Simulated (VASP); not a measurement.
# ZnS (F-43m) in VASP: single point with r2SCAN

Aim: the single point of ZnS with r2SCAN.

All numbers are computed with VASP 6.6.1; they aren't measurements. Logs are shortened: lines on timing, memory, paths and dates and some standing lists are left out, and cuts for length are marked.

### 1 The cell of the first run

It takes space group F-43m (No. 216, cubic). The conventional cell has a = 5.389 Å, b = 5.389 Å, c = 5.389 Å, α = 90.00°, β = 90.00°, γ = 90.00°. Within 3.1 Å of Zn (site symmetry -43m) lie 4 S at 2.33 Å. Within 3.1 Å of S (site symmetry -43m) lie 4 Zn at 2.33 Å.

### 2 Single point, r2SCAN

Contents of POSCAR:

```
ZnS
1.0
    0.0000000000      2.6944410000      2.6944410000
    2.6944410000      0.0000000000      2.6944410000
    2.6944410000      2.6944410000      0.0000000000
Zn S
1 1
Direct
    0.0000000000      0.0000000000      0.0000000000
    0.2500000000      0.2500000000      0.2500000000
```

Contents of INCAR.step1:

```
SYSTEM = ZnS
PREC = Accurate ; ENCUT = 550
ISMEAR = 1 ; SIGMA = 0.0292
LREAL = .False. ; LASPH = .True.
NELM = 120 ; NBANDS = 16
GGA = PE ; ALGO = Normal
EDIFF = 1E-5 ; LWAVE = .True.
LCHARG = .False. ; GGA_COMPAT = .False.
```

Contents of INCAR.step2:

```
SYSTEM = ZnS
PREC = Accurate ; ENCUT = 550
EDIFF = 1E-6 ; ISMEAR = 1
SIGMA = 0.0292 ; LREAL = .False.
LASPH = .True. ; NELM = 120
ALGO = Normal ; ISIF = 2
LWAVE = .False. ; LCHARG = .False.
METAGGA = R2SCAN ; LMIXTAU = .True.
NBANDS = 16 ; ISTART = 1
GGA_COMPAT = .False.
```

Contents of KPOINTS:

```
regular mesh
0
Gamma
  8 8 8
  0 0 0
```

Potentials or basis: VASP PAW PBE potentials, release 64 (Zn, S).

On the command line:

```console
$ cat potpaw_PBE.64/Zn/POTCAR potpaw_PBE.64/S/POTCAR > POTCAR
$ cp INCAR.step1 INCAR
$ mpirun -np 1 vasp_std > vasp.out
$ cp INCAR.step2 INCAR
$ mpirun -np 1 vasp_std > vasp.out
```

OUTCAR:

```text
SYSTEM = ZnS
   PREC = Accurate
   ENCUT = 550
   EDIFF = 1E-6
   ISMEAR = 1
   LREAL = .False.
   LASPH = .True.
   NELM = 120
   ISIF = 2
   METAGGA = R2SCAN
   ISTART = 1

 ion  position               nearest neighbor table
   1  0.000  0.000  0.000-   2 2.33   2 2.33   2 2.33   2 2.33
   2  0.250  0.250  0.250-   1 2.33   1 2.33   1 2.33   1 2.33

  LATTYP: Found a face centered cubic cell.
 ALAT       =     5.3888820000

  Lattice vectors:

 A1 = (   0.0000000000,   2.6944410000,   2.6944410000)
 A2 = (   2.6944410000,   0.0000000000,   2.6944410000)
 A3 = (   2.6944410000,   2.6944410000,   0.0000000000)

Analysis of symmetry for initial positions (statically):
=====================================================================
 Subroutine PRICEL returns:
 Original cell was already a primitive cell.

 Routine SETGRP: Setting up the symmetry group for a
 face centered cubic supercell.

 Subroutine GETGRP returns: Found 24 space group operations
 (whereof 24 operations were pure point group operations)
 out of a pool of 48 trial point group operations.

The static configuration has the point symmetry T_d .

Analysis of symmetry for dynamics (positions and initial velocities):
=====================================================================
 Subroutine PRICEL returns:
 Original cell was already a primitive cell.

 Routine SETGRP: Setting up the symmetry group for a
 face centered cubic supercell.

 Subroutine GETGRP returns: Found 24 space group operations
 (whereof 24 operations were pure point group operations)
 out of a pool of 48 trial point group operations.

The dynamic configuration has the point symmetry T_d .

 Subroutine INISYM returns: Found 24 space group operations
 (whereof 24 operations are pure point group operations),
 and found     1 'primitive' translations

----------------------------------------------------------------------------------------

                                     Primitive cell

  volume of cell :      39.1233

  direct lattice vectors                    reciprocal lattice vectors
     0.000000000  2.694441000  2.694441000    -0.185567248  0.185567248  0.185567248
     2.694441000  0.000000000  2.694441000     0.185567248 -0.185567248  0.185567248
     2.694441000  2.694441000  0.000000000     0.185567248  0.185567248 -0.185567248

  length of vectors
     3.810515005  3.810515005  3.810515005     0.321411901  0.321411901  0.321411901

  position of ions in fractional coordinates (direct lattice)
     0.000000000  0.000000000  0.000000000
     0.250000000  0.250000000  0.250000000
[... 73 lines left out ...]
   LSORBIT =      F    spin-orbit coupling
   LASPH  =      T    aspherical Exc in radial PAW
   ENCUT  =  550.0 eV  40.42 Ry    6.36 a.u.   7.29  7.29  7.29*2*pi/ulx,y,z
   NELM   =    120;   NELMIN=  2; NELMDL=  0     # of ELM steps
   EDIFF  = 0.1E-05   stopping-criterion for ELM
   LREAL  =      F    real-space projection
   EDIFFG = 0.1E-04   stopping-criterion for IOM
   NSW    =      0    number of steps for IOM
   IBRION =     -1    ionic relax: 0-MD 1-quasi-New 2-CG
   NFREE  =      0    steps in history (QN), initial steepest desc. (CG)
   ISIF   =      2    stress and relaxation
   ISYM   =      2    0-nonsym 1-usesym 2-fastsym
   POTIM  = 0.5000    time-step for ionic-motion
   TEBEG  =    0.0;   TEEND  =   0.0 temperature during run
   PSTRESS=    0.0 pullay stress
   NELECT =      18.0000    total number of electrons
   NUPDOWN=      -1.0000    fix difference up-down
   EMIN   =  10.00;   EMAX   =-10.00  energy-range for DOS
   EFERMI =   0.00;   METHOD = LEGACY
   ISMEAR =     1;   SIGMA  =   0.03  broadening in eV -4-tet -1-fermi 0-gaus
   EFERMI_NEDOS =   21; number of points for ismear=-14 and -15
   IALGO  =     38    algorithm
   IMIX   =      4    mixing-type and parameters
     AMIX     =   0.40;   BMIX     =  1.00
     AMIX_MAG =   1.60;   BMIX_MAG =  1.00
  volume/ion in A,a.u.               =      19.56       132.01
  Fermi-wavevector in a.u.,A,eV,Ry     =   1.263825  2.388283 21.731960  1.597254
  Thomas-Fermi vector in A             =   2.397162
   LORBIT       =      0    0 simple, 1 ext, 2 COOP (PROOUT), +10 PAW based schemes
   METAGGA = R2SCAN    functional components
   LHFCALC =     F    Hartree Fock is set to
   AEXX    =    0.0000 exact exchange contribution
   IVDW    =     0    specifies the selected vdW correction
   LEPSILON=     F    determine dielectric tensor
   LRPA    =     F    only Hartree local field effects (RPA)
 non-spin polarized calculation
 Methfessel and Paxton  Order N= 1 SIGMA  =   0.03
  energy-cutoff  :      550.00
  volume of cell :       39.12
 maximum number of plane-waves:      1162
 NGX is ok and might be reduce to    30

 number of electron      18.0000017 magnetization

 Free energy of the ion-electron system (eV)
  ---------------------------------------------------
  ext. energy  EPLUGINS =         0.00000000
  ---------------------------------------------------
  free energy    TOTEN  =       -18.86636393 eV

  energy without entropy =      -18.86637385  energy(sigma->0) =      -18.86636724

 E-fermi :   1.9347     XC(G=0): -10.3267

 val. band max:        1.9100868856   @ k =   0.0000   0.0000   0.0000
 cond. band min:       4.6240864924   @ k =   0.0000   0.0000   0.0000
 fundamental gap:      2.7139996067
 Fermi energy:         1.9346666040

 k-point     1 :       0.0000    0.0000    0.0000
  band No.  band energies     occupation
      1     -11.8259      2.00000
      2      -4.6229      2.00000
      3      -4.6229      2.00000
      4      -4.6229      2.00000
      5      -4.0665      2.00000
      6      -4.0665      2.00000
[... 433 lines left out ...]
      3      -4.4210      2.00000
      4      -4.1271      2.00000
      5      -4.0551      2.00000
      6      -3.7968      2.00000
[... 8 lines left out ...]
     15      16.0923      0.00000
     16      16.9616      0.00000

 [... further k-points ...]
[... 5 lines left out ...]
  --------------------------------------------------------------------------------------
  -------------------------------------------------------------------------------------
  Total       -0.0004114     -0.0004114     -0.0004114     -0.0000000      0.0000000      0.0000000
  in kB       -0.0168473     -0.0168473     -0.0168473     -0.0000000      0.0000000      0.0000000
  external PRESSURE =      -0.0168473 kB  Pullay stress =       0.0000000 kB

 VOLUME and BASIS-vectors are now :
 -----------------------------------------------------------------------------
  energy-cutoff  :      550.00
  volume of cell :       39.12
      direct lattice vectors                 reciprocal lattice vectors
     0.000000000  2.694441000  2.694441000    -0.185567248  0.185567248  0.185567248
     2.694441000  0.000000000  2.694441000     0.185567248 -0.185567248  0.185567248
     2.694441000  2.694441000  0.000000000     0.185567248  0.185567248 -0.185567248

 POSITION                                       TOTAL-FORCE (eV/Angst)
 -----------------------------------------------------------------------------------
      0.00000      0.00000      0.00000         0.000000      0.000000      0.000000
      1.34722      1.34722      1.34722        -0.000000     -0.000000     -0.000000
 -----------------------------------------------------------------------------------
    total drift:                               -0.000001     -0.000001     -0.000001

  FREE ENERGIE OF THE ION-ELECTRON SYSTEM (eV)
  ---------------------------------------------------
  free  energy   TOTEN  =       -18.8663639333 eV

  energy  without entropy=      -18.8663738531  energy(sigma->0) =      -18.86636724
```

OSZICAR.step1:

```text
N       E                     dE             d eps       ncg     rms          rms(c)
DAV:   1     0.926220354763E+02    0.92622E+02   -0.94498E+03   928   0.141E+03
DAV:   2    -0.105356843891E+01   -0.93676E+02   -0.87850E+02  1040   0.268E+02
DAV:   3    -0.720223024944E+01   -0.61487E+01   -0.61197E+01  1088   0.657E+01
DAV:   4    -0.726971559101E+01   -0.67485E-01   -0.67466E-01  1144   0.732E+00
DAV:   5    -0.727046255888E+01   -0.74697E-03   -0.74695E-03  1160   0.730E-01    0.699E+00
DAV:   6    -0.686367529397E+01    0.40679E+00   -0.73595E-01  1360   0.302E+01    0.545E+00
DAV:   7    -0.684303904410E+01    0.20636E-01   -0.25244E-01  1136   0.456E+00    0.276E+00
DAV:   8    -0.684230973689E+01    0.72931E-03   -0.51730E-03  1152   0.897E-01    0.722E-01
DAV:   9    -0.684254142974E+01   -0.23169E-03   -0.12797E-03  1104   0.285E-01    0.973E-02
DAV:  10    -0.684271220710E+01   -0.17078E-03   -0.23967E-04  1128   0.124E-01    0.452E-02
DAV:  11    -0.684270214801E+01    0.10059E-04   -0.32213E-05  1064   0.606E-02    0.820E-03
DAV:  12    -0.684270247801E+01   -0.33000E-06   -0.29240E-06   648   0.177E-02
   1 F= -.68427025E+01 E0= -.68427058E+01  d E =0.991985E-05
```

Wall time 84 s (1 thread of Intel Xeon 8481C, shared host); peak memory 0.18 GiB.

What came out:

- Free energy: -18.8664 eV
- Pressure: 0.0 GPa
- Band gap on the k mesh: 2.71 eV

Caveat: the PAW data sets were made with another functional, which shifts forces and pressure a little.
